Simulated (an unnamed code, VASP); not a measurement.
## SiGe: VASP beside the unnamed code

File INCAR:

```
ALGO     = Normal         # electronic algorithm
EDIFF    = 1E-7           # SCF threshold, eV
ENCUT    = 520            # plane-wave cutoff, eV
GGA      = CA             # functional
ISIF     = 2              # what is computed and relaxed
ISMEAR   = 0              # smearing method
LASPH    = T              # aspherical terms in the spheres
LCHARG   = T              # write CHGCAR
LELF     = T              # ELF
LREAL    = F              # projectors in reciprocal space
LVHAR    = T            
LWAVE    = F              # write WAVECAR
NBANDS   = 26             # bands
NELM     = 100            # most SCF steps
PREC     = Accurate       # precision mode
SIGMA    = 0.03           # smearing width, eV
```

The input KPOINTS:

```
k-points
0
Gamma
  12 12 6
```

POSCAR

```
SiGe
1.0
    3.6896195947      0.0000000000      0.0000000000
   -1.8448097973      3.1953042993      0.0000000000
    0.0000000000      0.0000000000      7.3146708464
Si Ge
2 2
Direct
    0.6666666667      0.3333333333      0.8745031008
    0.3333333333      0.6666666667      0.3745031008
    0.6666666667      0.3333333333      0.5004958992
    0.3333333333      0.6666666667      0.0004958992
```

Input for the unnamed code:

```yaml
crystal:
  lattice:
    - [3.6896195947, 0.0, 0.0]
    - [-1.8448097973, 3.1953042993, 0.0]
    - [0.0, 0.0, 7.3146708464]
  atoms:
    - { symbol: Si, position: [0.6666666667, 0.3333333333, 0.8745031008] }
    - { symbol: Si, position: [0.3333333333, 0.6666666667, 0.3745031008] }
    - { symbol: Ge, position: [0.6666666667, 0.3333333333, 0.5004958992] }
    - { symbol: Ge, position: [0.3333333333, 0.6666666667, 0.0004958992] }
basis:
  ecutwfc: 420
kpoints:
  mp_grid: { grid: [12, 12, 6] }
hamiltonian:
  xc: lda
  pseudopotentials: { kind: paw, paw: { folder: soft_1 } }
scf:
  occupations: { method: gaussian, width: 0.03 }
output:
  forces: true
  stress: true
  eigenvalues: true
```

Alike in both runs: task single point; functional LDA; k mesh 12 × 12 × 6; occupations gaussian, width 0.03 eV; no spin polarisation.

```csv
,VASP,unnamed code
version,VASP 6.6.1,unnamed code
potentials or method,"VASP PAW LDA potentials, release 64 (Si, Ge_d), cutoff 520 eV","scalar-relativistic, plane waves, PAW"
valence electrons in the cell,36,36
```

The unnamed code gave:

* gap on the k mesh at the Fermi level (eV): none
* pressure (GPa): 0.6
* traceless stress, the component that is largest in VASP (GPa): -16.07
* rms of the force components (eV/Å): 0.426

Task: Estimate VASP's values.

Result: gap on the k mesh at the Fermi level (eV): none; pressure (GPa): 0.7; traceless stress, the component that is largest in VASP (GPa): -16.17; rms of the force components (eV/Å): 0.431.

LDA's correlation is that of Perdew and Zunger in VASP and of Perdew and Wang (1992) in the unnamed code. Atom by atom the forces differ by 0.005 eV/Å (rms over components). A gap of «none» marks a metal or a gap that the smearing closes.

How long it took:

- unnamed code: 24 s of wall time on 1 thread of an Arm Neoverse N1, started by `dft run input.yaml --threads 1 --pin off --max-ram 2048MiB --backend cpu --events-out ev --progress --plain --runs-dir out`.

Each time is that of a single run on a shared host, so it is rough. A time includes anything else that the run computed. The unnamed code was a development build.
